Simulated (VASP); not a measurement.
# Cu16H3CF in VASP: notebook

Runs on Cu16H3CF. Level: PBE+D3(BJ). Tasks: single point, relaxation of the atoms.

Program: VASP 6.6.1. These are calculated values, not measurements. Logs are shortened: lines on timing, memory, paths and dates and some standing lists are left out, and cuts for length are marked.

### Step 1. The cell of the first run

The cell holds a slab with vacuum, 21 atoms: a = 5.039 Å, b = 5.039 Å, c = 25.058 Å, α = 90.00°, β = 90.00°, γ = 90.00°.

### Step 2. Single point, PBE+D3(BJ)

Contents of INCAR:

```
PREC = Accurate
ENCUT = 520
EDIFF = 1E-6
ISMEAR = 0
SIGMA = 0.1
LREAL = Auto
LASPH = T
NELM = 100
ALGO = Normal
ISIF = 2
LWAVE = F
LCHARG = F
LDIPOL = T
IDIPOL = 3
DIPOL = 0.5 0.5 0.482
GGA = PE
IVDW = 12
NBANDS = 111
LUSENCCL = F
```

Contents of KPOINTS:

```
regular mesh
0
Gamma
  4 4 1
```

Contents of POSCAR:

```
Cu16H3CF
1.0
    5.0393684365      0.0000000000      0.0000000000
    0.0000000000      5.0393684365      0.0000000000
    0.0000000000      0.0000000000     25.0575573915
Cu C F H
16 1 1 3
Direct
    0.2500000000      0.2500000000      0.3192649576
    0.2500000000      0.7500000000      0.3192649576
    0.7500000000      0.2500000000      0.3192649576
    0.7500000000      0.7500000000      0.3192649576
    0.5000000000      0.5000000000      0.3903686877
    0.5000000000      0.0000000000      0.3903686877
    0.0000000000      0.5000000000      0.3903686877
    0.0000000000      0.0000000000      0.3903686877
    0.7493992582      0.7503864576      0.4629989437
    0.7493448413      0.2497813252      0.4629540265
    0.2506419321      0.7502739682      0.4629216511
    0.2506849300      0.2498970352      0.4628700608
    0.0006896614      0.0004468674      0.5327311234
    0.0001270242      0.4999121187      0.5330732553
    0.4994001015      0.0002205397      0.5340689992
    0.4999250083      0.5000271564      0.5333691274
   -0.1711446473     -0.0479129324      0.6592009658
   -0.4414230162      0.0010099162      0.6497016132
   -0.1320151626     -0.0202047509      0.7019542806
   -0.1255754820     -0.2519554607      0.6467947348
   -0.0530855953      0.0930314505      0.6353821673
```

Potentials or basis: VASP PAW PBE potentials, release 64 (Cu, C, F, H).

Launch:

```sh
$ cat potpaw_PBE.64/Cu/POTCAR potpaw_PBE.64/C/POTCAR potpaw_PBE.64/F/POTCAR potpaw_PBE.64/H/POTCAR > POTCAR
$ mpirun -np 1 vasp_std > vasp.out
```

OUTCAR:

```text
PREC = Accurate
   ENCUT = 520
   EDIFF = 1E-6
   ISMEAR = 0
   LREAL = Auto
   LASPH = T
   NELM = 100
   ISIF = 2
   GGA = PE
   IVDW = 12
 IVDW          = 12

 ion  position               nearest neighbor table
   1  0.250  0.250  0.319-   2 2.52   3 2.52   2 2.52   3 2.52   7 2.52   8 2.52   5 2.52   6 2.52

   2  0.250  0.750  0.319-   1 2.52   4 2.52   1 2.52   4 2.52   7 2.52   8 2.52   5 2.52   6 2.52

   3  0.750  0.250  0.319-   1 2.52   4 2.52   4 2.52   1 2.52   7 2.52   8 2.52   5 2.52   6 2.52
[... 23 lines left out ...]
  15  0.499  0.000  0.534-  13 2.51  11 2.52  12 2.52  10 2.52   9 2.52  16 2.52  16 2.52  13 2.53

  16  0.500  0.500  0.533-   9 2.51  10 2.51  11 2.51  12 2.51  14 2.52  15 2.52  14 2.52  15 2.52

  17  0.829  0.952  0.659-  19 1.10  20 1.10  21 1.10  18 1.40
  18  0.559  0.001  0.650-  17 1.40
  19  0.868  0.980  0.702-  17 1.10
  20  0.874  0.748  0.647-  17 1.10
  21  0.947  0.093  0.635-  17 1.10

  LATTYP: Found a simple tetragonal cell.
 ALAT       =     5.0393684365
 C/A-ratio  =     4.9723606653

  Lattice vectors:

 A1 = (   5.0393684365,   0.0000000000,   0.0000000000)
 A2 = (   0.0000000000,   5.0393684365,   0.0000000000)
 A3 = (   0.0000000000,   0.0000000000,  25.0575573915)

Analysis of symmetry for initial positions (statically):
=====================================================================
 Subroutine PRICEL returns:
 Original cell was already a primitive cell.

 Routine SETGRP: Setting up the symmetry group for a
 simple tetragonal supercell.

 Subroutine GETGRP returns: Found  1 space group operations
 (whereof  1 operations were pure point group operations)
 out of a pool of 16 trial point group operations.

The static configuration has the point symmetry C_1 .

Analysis of symmetry for dynamics (positions and initial velocities):
=====================================================================
 Subroutine PRICEL returns:
 Original cell was already a primitive cell.

 Routine SETGRP: Setting up the symmetry group for a
 simple tetragonal supercell.

 Subroutine GETGRP returns: Found  1 space group operations
 (whereof  1 operations were pure point group operations)
 out of a pool of 16 trial point group operations.

The dynamic configuration has the point symmetry C_1 .

 Subroutine INISYM returns: Found  1 space group operations
 (whereof  1 operations are pure point group operations),
[... 129 lines left out ...]
   PSTRESS=    0.0 pullay stress
   NELECT =     190.0000    total number of electrons
   NUPDOWN=      -1.0000    fix difference up-down
   EMIN   =  10.00;   EMAX   =-10.00  energy-range for DOS
   EFERMI =   0.00;   METHOD = LEGACY
   ISMEAR =     0;   SIGMA  =   0.10  broadening in eV -4-tet -1-fermi 0-gaus
   EFERMI_NEDOS =   21; number of points for ismear=-14 and -15
   IALGO  =     38    algorithm
   IMIX   =      4    mixing-type and parameters
     AMIX     =   0.40;   BMIX     =  1.00
     AMIX_MAG =   1.60;   BMIX_MAG =  1.00
  volume/ion in A,a.u.               =      30.30       204.49
  Fermi-wavevector in a.u.,A,eV,Ry     =   1.094197  2.067733 16.289822  1.197268
  Thomas-Fermi vector in A             =   2.230498
   LORBIT       =      0    0 simple, 1 ext, 2 COOP (PROOUT), +10 PAW based schemes
   GGA     = PE    functional components
   LHFCALC =     F    Hartree Fock is set to
   AEXX    =    0.0000 exact exchange contribution
   IVDW    =    12    specifies the selected vdW correction
   LEPSILON=     F    determine dielectric tensor
   LRPA    =     F    only Hartree local field effects (RPA)
 non-spin polarized calculation
 Gauss-broadening in eV      SIGMA  =   0.10
  energy-cutoff  :      520.00
  volume of cell :      636.34
 maximum number of plane-waves:     17185
 NGX is ok and might be reduce to    40

 dipolmoment           0.000000      0.000000      0.081535 electrons x Angstroem

 number of electron     190.0000002 magnetization

 dipolmoment           0.000000      0.000000     -0.112204 electrons x Angstroem

 Free energy of the ion-electron system (eV)
  ---------------------------------------------------
  ext. energy  EPLUGINS =         0.00000000
  ---------------------------------------------------
  free energy    TOTEN  =       -78.71691244 eV

  energy without entropy =      -78.67358633  energy(sigma->0) =      -78.69524938

 E-fermi :  -0.2978     XC(G=0):  -5.0574

 val. band max:       -0.3225593705   @ k =   0.0000   0.0000   0.0000
 cond. band min:      -0.2358608445   @ k =   0.0000   0.2500   0.0000
 fundamental gap:      0.0866985260
 Fermi energy:        -0.2978256843

 k-point     1 :       0.0000    0.0000    0.0000
  band No.  band energies     occupation
      1     -26.2139      2.00000
      2     -13.6087      2.00000
      3      -9.3011      2.00000
      4      -8.4957      2.00000
      5      -8.1331      2.00000
      6      -7.9267      2.00000
[... 1089 lines left out ...]
    106       4.7008      0.00000
    107       4.7737      0.00000
 [bands above 107 left out]

------------------------ aborting loop because EDIFF is reached ----------------------------------------

 vacuum level on the upper side and lower side of the slab       (xc-potential included)        -0.531         0.260

 Edisp (eV)   -7.00363

 E8    (eV) :    -3.0841

  FORCE on cell =-STRESS in cart. coord.  units (eV):
  Direction    XX          YY          ZZ          XY          YZ          ZX
  --------------------------------------------------------------------------------------
  -------------------------------------------------------------------------------------
  Total      -4.59589    -4.90659    -0.25490    -0.08144    -0.02394     0.06619
  in kB     -11.57149   -12.35377    -0.64179    -0.20505    -0.06027     0.16664
  external pressure =       -8.19 kB  Pullay stress =        0.00 kB

 VOLUME and BASIS-vectors are now :
 -----------------------------------------------------------------------------
  energy-cutoff  :      520.00
  volume of cell :      636.34
      direct lattice vectors                 reciprocal lattice vectors
     5.039368437  0.000000000  0.000000000     0.198437565  0.000000000  0.000000000
     0.000000000  5.039368437  0.000000000     0.000000000  0.198437565  0.000000000
     0.000000000  0.000000000 25.057557392     0.000000000  0.000000000  0.039908120

 POSITION                                       TOTAL-FORCE (eV/Angst)
 -----------------------------------------------------------------------------------
      1.25984      1.25984      8.00000         0.002342     -0.011600      0.044334
      1.25984      3.77953      8.00000         0.002788      0.011629      0.044261
      3.77953      1.25984      8.00000        -0.002682     -0.010805      0.044879
      3.77953      3.77953      8.00000        -0.003172      0.010826      0.044765
      2.51968      2.51968      9.78169         0.003442      0.002720     -0.068034
      2.51968      0.00000      9.78169         0.003385     -0.001535     -0.085832
[... 13 lines left out ...]
      4.40655      3.76967     16.20710         0.002364     -0.008040     -0.003477
      4.77185      0.46882     15.92113         0.001157     -0.002106      0.002195
 -----------------------------------------------------------------------------------
    total drift:                                0.003624      0.000385      0.005052

  FREE ENERGIE OF THE ION-ELECTRON SYSTEM (eV)
  ---------------------------------------------------
  free  energy   TOTEN  =       -85.7205391538 eV

  energy  without entropy=      -85.6772130461  energy(sigma->0) =      -85.69887610

 vacuum level on the upper side and lower side of the slab         3.261         4.067
```

Run time: 7.5 min. Hardware: 1 × NVIDIA H100 80GB with 1 thread of AMD EPYC 7R13 (Zen 3), shared host; peak memory 1.8 GiB.

Results:

| Item | Value |
| --- | --- |
| Free energy | -85.7205 eV |
| Largest force | 0.303 eV/Å |
| Band gap on the k mesh | zero (bands 95 and 96 overlap by 0.93 eV) |
| Dispersion energy per atom | -0.334 eV |

Forces on the atoms (eV/Å):
```
Cu   0.002 -0.012  0.044
Cu   0.003  0.012  0.044
Cu  -0.003 -0.011  0.045
Cu  -0.003  0.011  0.045
Cu   0.003  0.003 -0.068
Cu   0.003 -0.002 -0.086
Cu  -0.003  0.002 -0.051
Cu  -0.003 -0.001 -0.061
Cu  -0.001  0.000 -0.003
Cu  -0.001  0.000 -0.004
Cu   0.000  0.000 -0.003
Cu   0.000  0.000 -0.003
Cu  -0.001  0.000  0.023
Cu   0.000  0.000  0.023
Cu  -0.001  0.000  0.026
Cu   0.000  0.000  0.024
C    0.292 -0.046  0.055
F   -0.294  0.052 -0.052
H    0.001  0.002  0.004
H    0.002 -0.008 -0.003
H    0.001 -0.002  0.002
```

Levels at points of the mesh, in eV from the Fermi level:
```csv
k point,band 93,band 94,band 95,band 96,band 97,band 98
"(0.00, 0.00, 0.00)",-0.34,-0.34,-0.33,-0.05,-0.05,-0.03
"(0.50, 0.00, 0.00)",-1.06,0.78,0.79,0.80,0.80,1.25
"(0.00, 0.50, 0.00)",-1.04,0.79,0.79,0.79,0.79,1.22
"(0.50, 0.50, 0.00)",-1.17,-1.16,-1.16,0.31,0.32,0.34
```

### Step 3. Single point, PBE+D3(BJ)

Contents of INCAR:

```
SYSTEM = Cu16H3CF
PREC = Accurate
ENCUT = 520
EDIFF = 1E-6
ISMEAR = 0
SIGMA = 0.1
LREAL = Auto
LASPH = .True.
NELM = 100
ALGO = Normal
ISIF = 2
LWAVE = .False.
LCHARG = .False.
LDIPOL = .True.
IDIPOL = 3
DIPOL = 0.5 0.5 0.482
GGA = PE
IVDW = 12
NBANDS = 111
LUSENCCL = .False.
```

Contents of KPOINTS:

```
regular mesh
0
Gamma
  4 4 1
  0 0 0
```

POSCAR is that of step 2.

Potentials or basis: VASP PAW PBE potentials, release 64 (Cu, C, F, H).

Launch:

```sh
$ cat potpaw_PBE.64/Cu/POTCAR potpaw_PBE.64/C/POTCAR potpaw_PBE.64/F/POTCAR potpaw_PBE.64/H/POTCAR > POTCAR
$ mpirun -np 1 vasp_std > vasp.out
```

Wall time 7.2 min (1 × NVIDIA H100 80GB with 1 thread of AMD EPYC 7R13 (Zen 3), shared host); peak memory 1.8 GiB.

Results (log left out):

```yaml
Free_energy: -85.7205 eV
Largest_force: 0.303 eV/Å
Band_gap_on_the_k_mesh: zero (bands 95 and 96 overlap by 0.93 eV)
Dispersion_energy_per_atom: -0.334 eV
```

Forces on the atoms (eV/Å):
```
Cu   0.002 -0.012  0.044
Cu   0.003  0.012  0.044
Cu  -0.003 -0.011  0.045
Cu  -0.003  0.011  0.045
Cu   0.003  0.003 -0.068
Cu   0.003 -0.002 -0.086
Cu  -0.003  0.002 -0.051
Cu  -0.003 -0.001 -0.061
Cu  -0.001  0.000 -0.003
Cu  -0.001  0.000 -0.004
Cu   0.000  0.000 -0.003
Cu   0.000  0.000 -0.003
Cu  -0.001  0.000  0.023
Cu   0.000  0.000  0.023
Cu  -0.001  0.000  0.026
Cu   0.000  0.000  0.024
C    0.292 -0.046  0.055
F   -0.294  0.052 -0.052
H    0.001  0.002  0.004
H    0.002 -0.008 -0.003
H    0.001 -0.002  0.002
```

Levels at points of the mesh, in eV from the Fermi level:
| k point | band 92 | band 93 | band 94 | band 95 | band 96 | band 97 | band 98 | band 99 |
| --- | --- | --- | --- | --- | --- | --- | --- | --- |
| (0.00, 0.00, 0.00) | -0.35 | -0.34 | -0.34 | -0.33 | -0.05 | -0.05 | -0.03 | -0.02 |
| (0.50, 0.00, 0.00) | -1.07 | -1.06 | 0.78 | 0.79 | 0.80 | 0.80 | 1.25 | 1.29 |
| (0.00, 0.50, 0.00) | -1.09 | -1.04 | 0.79 | 0.79 | 0.79 | 0.79 | 1.22 | 1.36 |
| (0.50, 0.50, 0.00) | -1.18 | -1.17 | -1.16 | -1.16 | 0.31 | 0.32 | 0.34 | 0.37 |

### Step 4. Single point, PBE+D3(BJ)

Contents of INCAR:

```
SYSTEM = Cu16H3CF
PREC = Accurate ; ENCUT = 520
EDIFF = 1E-6 ; ISMEAR = 0
SIGMA = 0.1 ; LREAL = Auto
LASPH = .TRUE. ; NELM = 100
ALGO = Normal ; ISIF = 2
LWAVE = .FALSE. ; LCHARG = .FALSE.
LDIPOL = .TRUE. ; IDIPOL = 3
DIPOL = 0.5 0.5 0.481 ; GGA = PE
IVDW = 12 ; NBANDS = 111
LUSENCCL = .FALSE.
```

Contents of KPOINTS:

```
regular mesh
0
G
  4 4 1
  0 0 0
```

Contents of POSCAR:

```
Cu16H3CF
1.0
    5.0393684365      0.0000000000      0.0000000000
    0.0000000000      5.0393684365      0.0000000000
    0.0000000000      0.0000000000     25.0963573915
Cu C F H
16 1 1 3
Direct
    0.2500000000      0.2500000000      0.3187713609
    0.2500000000      0.7500000000      0.3187713609
    0.7500000000      0.2500000000      0.3187713609
    0.7500000000      0.7500000000      0.3187713609
    0.5000000000      0.5000000000      0.3897651617
    0.5000000000      0.0000000000      0.3897651617
    0.0000000000      0.5000000000      0.3897651617
    0.0000000000      0.0000000000      0.3897651617
    0.7492746242      0.7503723234      0.4622818536
    0.7492185118      0.2497809042      0.4622392225
    0.2505493489      0.7502530895      0.4621988091
    0.2505940245      0.2499027855      0.4621514161
    0.0004626406      0.0003795620      0.5318852286
    0.0000426496      0.4998933012      0.5322512482
    0.4991043387      0.0002038547      0.5332409993
    0.4998408697      0.5000665705      0.5325423738
   -0.1743394287     -0.0420806558      0.6582844744
   -0.4447944334      0.0047245760      0.6484709241
   -0.1289328315     -0.2486103173      0.6477341436
   -0.0566353399      0.0934552806      0.6332015773
   -0.1348653223     -0.0045680997      0.7006471228
```

Launch:

```sh
$ cat potpaw_PBE.64/Cu/POTCAR potpaw_PBE.64/C/POTCAR potpaw_PBE.64/F/POTCAR potpaw_PBE.64/H/POTCAR > POTCAR
$ mpirun -np 1 vasp_std > vasp.out
```

It took 6.7 min on 1 × NVIDIA H100 80GB with 1 thread of AMD EPYC 7R13 (Zen 3), shared host; peak memory 1.8 GiB.

The run converged. Its results:

```
Free energy                : -85.7205 eV
Largest force              : 0.295 eV/Å
Band gap on the k mesh     : zero (bands 95 and 96 overlap by 0.93 eV)
Dispersion energy per atom : -0.333 eV
```

Forces in eV/Å, atoms in the order of the input:
```
Cu   0.002 -0.012  0.045
Cu   0.003  0.012  0.045
Cu  -0.003 -0.011  0.046
Cu  -0.003  0.011  0.045
Cu   0.003  0.002 -0.069
Cu   0.003 -0.002 -0.086
Cu  -0.004  0.002 -0.051
Cu  -0.004 -0.001 -0.061
Cu   0.001  0.000 -0.003
Cu   0.001  0.000 -0.003
Cu  -0.001  0.000 -0.003
Cu  -0.001  0.000 -0.002
Cu  -0.001  0.000  0.026
Cu  -0.001  0.000  0.024
Cu   0.001  0.000  0.025
Cu   0.000 -0.001  0.024
C    0.275 -0.039  0.044
F   -0.285  0.052 -0.052
H    0.005 -0.014 -0.003
H    0.007  0.004 -0.003
H    0.004 -0.001  0.010
```

Levels at points of the mesh, in eV from the Fermi level:
```csv
k point,band 91,band 92,band 93,band 94,band 95,band 96,band 97,band 98,band 99,band 100
"(0.00, 0.00, 0.00)",-0.47,-0.35,-0.34,-0.34,-0.33,-0.05,-0.05,-0.03,-0.02,1.11
"(0.50, 0.00, 0.00)",-1.53,-1.07,-1.05,0.78,0.79,0.80,0.80,1.25,1.29,1.99
"(0.00, 0.50, 0.00)",-1.53,-1.09,-1.04,0.79,0.79,0.79,0.79,1.22,1.36,2.00
"(0.50, 0.50, 0.00)",-1.56,-1.18,-1.17,-1.16,-1.16,0.31,0.32,0.34,0.37,2.73
```

### Step 5. Relaxation of the atoms, PBE+D3(BJ)

Contents of INCAR:

```
SYSTEM = Cu16H3CF
PREC = Accurate ; ENCUT = 520
EDIFF = 1E-7 ; ISMEAR = 0
SIGMA = 0.1 ; LREAL = Auto
LASPH = .TRUE. ; NELM = 100
ALGO = Normal ; ISIF = 2
LWAVE = .FALSE. ; LCHARG = .FALSE.
LDIPOL = .TRUE. ; IDIPOL = 3
DIPOL = 0.5 0.5 0.482 ; GGA = PE
IVDW = 12 ; IBRION = 2
NSW = 100 ; EDIFFG = -0.04
LUSENCCL = .FALSE.
```

Contents of KPOINTS:

```
Automatic mesh
0
G
  4 4 1
  0 0 0
```

Contents of POSCAR:

```
Cu16H3CF
1.0
    5.0393684365      0.0000000000      0.0000000000
    0.0000000000      5.0393684365      0.0000000000
    0.0000000000      0.0000000000     25.0575573915
Cu C F H
16 1 1 3
Selective dynamics
Direct
    0.2500000000      0.2500000000      0.3192649576  F F F
    0.2500000000      0.7500000000      0.3192649576  F F F
    0.7500000000      0.2500000000      0.3192649576  F F F
    0.7500000000      0.7500000000      0.3192649576  F F F
    0.5000000000      0.5000000000      0.3903686877  F F F
    0.5000000000      0.0000000000      0.3903686877  F F F
    0.0000000000      0.5000000000      0.3903686877  F F F
    0.0000000000      0.0000000000      0.3903686877  F F F
    0.7500000000      0.7500000000      0.4629762778  T T T
    0.7500000000      0.2500000000      0.4629762778  T T T
    0.2500000000      0.7500000000      0.4629762778  T T T
    0.2500000000      0.2500000000      0.4629762778  T T T
    0.0000000000      0.0000000000      0.5335135874  T T T
    0.0000000000      0.5000000000      0.5335135874  T T T
    0.5000000000      0.0000000000      0.5335135874  T T T
    0.5000000000      0.5000000000      0.5335135874  T T T
   -0.1018517969     -0.0243605532      0.6598547127  T T T
   -0.3693926531      0.0272090431      0.6537527612  T T T
   -0.0161577003      0.1161825562      0.6892550245  T T T
   -0.0745838186     -0.2306643691      0.6743014521  T T T
    0.0000000000      0.0000000000      0.6209123695  T T T
```

Launch:

```sh
$ cat potpaw_PBE.64/Cu/POTCAR potpaw_PBE.64/C/POTCAR potpaw_PBE.64/F/POTCAR potpaw_PBE.64/H/POTCAR > POTCAR
$ mpirun -np 1 vasp_std > vasp.out
```

Wall time 35 min (1 × NVIDIA H100 80GB with 1 thread of AMD EPYC 7R13 (Zen 3), shared host); peak memory 1.9 GiB.

The run converged. Its results:

- Free energy: -85.7042 eV
- Energy gained by relaxing: 0.9 meV/atom
- Ionic steps: 9
- Band gap on the k mesh: zero (bands 95 and 96 overlap by 0.93 eV)
- Dispersion energy per atom: -0.333 eV

The path:
```tsv
step	energy change (eV)	largest force on free atoms (eV/Å)	pressure (GPa)
1	0.0000	1.1548	-0.83
2	0.0517	2.1946	-0.88
3	-0.0166	0.0971	-0.86
4	-0.0173	0.1812	-0.86
5	-0.0173	0.1747	-0.86
6	-0.0179	0.1249	-0.86
7	-0.0185	0.0406	-0.86
8	-0.0185	0.0424	-0.86
9	-0.0187	0.0385	-0.86
```

Final structure:
```xyz
21
Lattice="5.0394 0.0000 0.0000 0.0000 5.0394 0.0000 0.0000 0.0000 25.0576" Properties=species:S:1:pos:R:3 pbc="T T T"
Cu    1.2598    1.2598    8.0000
Cu    1.2598    3.7795    8.0000
Cu    3.7795    1.2598    8.0000
Cu    3.7795    3.7795    8.0000
Cu    2.5197    2.5197    9.7817
Cu    2.5197    0.0000    9.7817
Cu    0.0000    2.5197    9.7817
Cu    0.0000    0.0000    9.7817
Cu    3.7781    3.7803   11.6031
Cu    3.7780    1.2590   11.6026
Cu    1.2615    3.7799   11.6015
Cu    1.2616    1.2594   11.6016
Cu    0.0052    0.0002   13.3525
Cu    0.0007    2.5187   13.3652
Cu    2.5174    0.0002   13.3790
Cu    2.5196    2.5199   13.3702
C     4.5401    4.9120   16.5475
F     3.1636    0.1389   16.3852
H     4.9561    0.5898   17.2669
H     4.6599    3.8756   16.8883
H     0.0021    0.0005   15.5683
```

Levels at points of the mesh, in eV from the Fermi level:
| k point | band 92 | band 93 | band 94 | band 95 | band 96 | band 97 | band 98 | band 99 |
| --- | --- | --- | --- | --- | --- | --- | --- | --- |
| (0.00, 0.00, 0.00) | -0.35 | -0.34 | -0.34 | -0.33 | -0.06 | -0.05 | -0.03 | -0.02 |
| (0.50, 0.00, 0.00) | -1.07 | -1.05 | 0.78 | 0.79 | 0.79 | 0.80 | 1.26 | 1.29 |
| (0.00, 0.50, 0.00) | -1.09 | -1.04 | 0.79 | 0.79 | 0.79 | 0.79 | 1.23 | 1.34 |
| (0.50, 0.50, 0.00) | -1.18 | -1.18 | -1.16 | -1.15 | 0.31 | 0.33 | 0.35 | 0.35 |

With open d or f shells a metallic result of PBE can be an artefact of self-interaction; +U or a hybrid may open a gap.

### Step 6. Overview

```csv
task,cell,atoms held fixed (from 0),gap on the mesh (eV),largest force (eV/Å)
single point,"a = 5.039, b = 5.039, c = 25.058 Å, 21 atoms, atomic positions A",-,none,0.30
single point,"a = 5.039, b = 5.039, c = 25.096 Å, 21 atoms, atomic positions B",-,none,0.29
relaxation of the atoms,"atoms relaxed from a = 5.039, b = 5.039, c = 25.058 Å, 21 atoms, atomic positions C","[0, 1, 2, 3, 4, 5, 6, 7]",none,-
```

Alike in all rows: level PBE+D3(BJ); potentials or basis VASP PAW PBE potentials, release 64 (Cu, C, F, H); no spin polarisation; k mesh 4 × 4 × 1; cutoff (eV) 520; smearing gaussian 0.1 eV.

Absolute energies hang on the potentials; compare differences alone.

The gap in the log of VASP goes by the Fermi energy; the results here count the filled bands.